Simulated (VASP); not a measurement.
# Pd (I4/mmm) in VASP: notebook, part 2 of 2

VASP 6.6.1. The steps go on from the part before.

**3. Electric field gradients, PBE (equal xx and yy strain of +2 %)**

INCAR

```
SYSTEM = Pd
ALGO = Normal ; EDIFF = 1E-8
ENCUT = 520 ; GGA = PE
ISIF = 2 ; ISMEAR = -1
LASPH = .TRUE. ; LCHARG = .FALSE.
LEFG = .TRUE. ; LREAL = .FALSE.
LWAVE = .FALSE. ; NBANDS = 11
NELM = 100 ; PREC = Accurate
SIGMA = 0.05
```

KPOINTS

```
k-points
0
G
  18 18 18
  0 0 0
```

POSCAR

```
Pd
1.0
    0.0000000000      1.9837980000      1.9449000000
    1.9837980000      0.0000000000      1.9449000000
    1.9837980000      1.9837980000      0.0000000000
Pd
1
Direct
    0.0000000000      0.0000000000      0.0000000000
```

Potentials or basis: VASP PAW PBE potentials, release 64 (Pd).

On the command line:

```console
$ cat potpaw_PBE.64/Pd/POTCAR > POTCAR
$ mpirun -np 1 vasp_std > vasp.out
```

OUTCAR:

```text
SYSTEM = Pd
   EDIFF = 1E-8
   ENCUT = 520
   GGA = PE
   ISIF = 2
   ISMEAR = -1
   LASPH = .TRUE.
   LREAL = .FALSE.
   NELM = 100
   PREC = Accurate

 ion  position               nearest neighbor table
   1  0.000  0.000  0.000-

  LATTYP: Found a body centered tetragonal cell.
 ALAT       =     2.8055140366
 C/A-ratio  =     1.3864838847

  Lattice vectors:

 A1 = (   0.0000000000,  -1.9837980000,  -1.9449000000)
 A2 = (   0.0000000000,   1.9837980000,  -1.9449000000)
 A3 = (   1.9837980000,   0.0000000000,   1.9449000000)

Analysis of symmetry for initial positions (statically):
=====================================================================
 Subroutine PRICEL returns:
 Original cell was already a primitive cell.

 Routine SETGRP: Setting up the symmetry group for a
 body centered tetragonal supercell.

 Subroutine GETGRP returns: Found 16 space group operations
 (whereof 16 operations were pure point group operations)
 out of a pool of 16 trial point group operations.

The static configuration has the point symmetry D_4h.

Analysis of symmetry for dynamics (positions and initial velocities):
=====================================================================
 Subroutine PRICEL returns:
 Original cell was already a primitive cell.

 Routine SETGRP: Setting up the symmetry group for a
 body centered tetragonal supercell.

 Subroutine GETGRP returns: Found 16 space group operations
 (whereof 16 operations were pure point group operations)
 out of a pool of 16 trial point group operations.

The dynamic configuration has the point symmetry D_4h.

 Subroutine INISYM returns: Found 16 space group operations
 (whereof 16 operations are pure point group operations),
[... 154 lines left out ...]
      2       6.4370      2.00000
      3       6.4370      2.00000
      4       6.6104      2.00000
      5       7.9173      2.00000
      6       8.0952      2.00000
      7      26.3434      0.00000
      8      30.7558      0.00000
      9      30.7558      0.00000
     10      31.2003      0.00000
     11      35.4855      0.00000
[... 309 lines left out ...]
 k-point    24 :      -0.2222    0.0556    0.0000
  band No.  band energies     occupation
      1       3.9783      2.00000
      2       6.2815      2.00000
      3       6.7620      2.00000
      4       6.8762      2.00000
      5       7.8680      2.00000
      6       8.4190      2.00000
      7      23.8284      0.00000
      8      27.3293      0.00000
      9      31.0032      0.00000
     10      33.3368      0.00000
     11      33.5384      0.00000

 [... further k-points ...]
[... 5 lines left out ...]
  --------------------------------------------------------------------------------------
  -------------------------------------------------------------------------------------
  Total       -0.0427893     -0.0427893      0.0471234      0.0000000     -0.0000000      0.0000000
  in kB       -4.4784049     -4.4784049      4.9320183      0.0000000     -0.0000000      0.0000000
  external PRESSURE =      -1.3415971 kB  Pullay stress =       0.0000000 kB

 VOLUME and BASIS-vectors are now :
 -----------------------------------------------------------------------------
  energy-cutoff  :      520.00
  volume of cell :       15.31
      direct lattice vectors                 reciprocal lattice vectors
     0.000000000  1.983798000  1.944900000    -0.252041791  0.252041791  0.257082626
     1.983798000  0.000000000  1.944900000     0.252041791 -0.252041791  0.257082626
     1.983798000  1.983798000  0.000000000     0.252041791  0.252041791 -0.257082626

 POSITION                                       TOTAL-FORCE (eV/Angst)
 -----------------------------------------------------------------------------------
      0.00000      0.00000      0.00000         0.000000     -0.000000      0.000000
 -----------------------------------------------------------------------------------
    total drift:                               -0.000000      0.000000     -0.000000

  FREE ENERGIE OF THE ION-ELECTRON SYSTEM (eV)
  ---------------------------------------------------
  free  energy   TOTEN  =        -5.2291056809 eV

  energy  without entropy=       -5.2101384908  energy(sigma->0) =       -5.21962209

 Electric field gradients (V/A^2)
---------------------------------------------------------------------
 ion       V_xx      V_yy      V_zz      V_xy      V_xz      V_yz
---------------------------------------------------------------------
   1      -1.304    -1.304     2.608     0.000    -0.000    -0.000
---------------------------------------------------------------------

 Electric field gradients after diagonalization (V/A^2)
 (convention: |V_zz| > |V_xx| > |V_yy|)
----------------------------------------------------------------------
 ion       V_xx      V_yy      V_zz     asymmetry (V_yy - V_xx)/ V_zz
----------------------------------------------------------------------
   1      -1.304    -1.304     2.608       0.000
----------------------------------------------------------------------

           NMR quadrupolar parameters

 Cq : quadrupolar parameter    Cq=e*Q*V_zz/h
 eta: asymmetry parameters     (V_yy - V_xx)/ V_zz
 Q  : nuclear electric quadrupole moment in mb (millibarn)
----------------------------------------------------------------------
 ion       Cq(MHz)       eta       Q (mb)
----------------------------------------------------------------------
   1       0.006       0.000       1.000
----------------------------------------------------------------------
```

Run time: 72 s. Hardware: 1 thread of Intel Xeon Platinum 8259CL at 2.50GHz (Skylake/Cascade Lake), shared host; peak memory 0.21 GiB.

What came out:

| Property | Result |
| --- | --- |
| Free energy | -5.2291 eV |
| Pressure | -0.1 GPa |
| Band gap on the k mesh | zero (bands 5 and 6 overlap by 1.51 eV) |
| Largest electric field gradient by atom | Pd +2.6 V/Å² |

Levels at points of the mesh, in eV from the Fermi level:
```tsv
k point	band 2	band 3	band 4	band 5	band 6	band 7	band 8	band 9
(0.00, 0.00, 0.00)	-2.73	-2.73	-2.56	-1.25	-1.07	17.18	21.59	21.59
(0.50, 0.00, 0.00)	-2.80	-2.63	-0.07	0.01	1.10	7.03	16.51	20.53
(0.50, 0.50, 0.00)	-4.81	-0.06	0.27	0.27	3.61	10.74	12.77	12.77
(0.50, 0.00, 0.50)	-4.81	-0.06	0.20	0.32	3.23	10.22	13.08	13.19
```

Electric field gradients, principal values (V/Å²):
```csv
atom,least,middle,greatest (by size)
1 Pd,-1.304,-1.304,2.608
```

Caveat: the cell differs from its parent crystal (equal xx and yy strain of +2 %); without QUAD_EFG the Cq values of the log hold for a quadrupole moment of 1 mb, not for the nuclei.
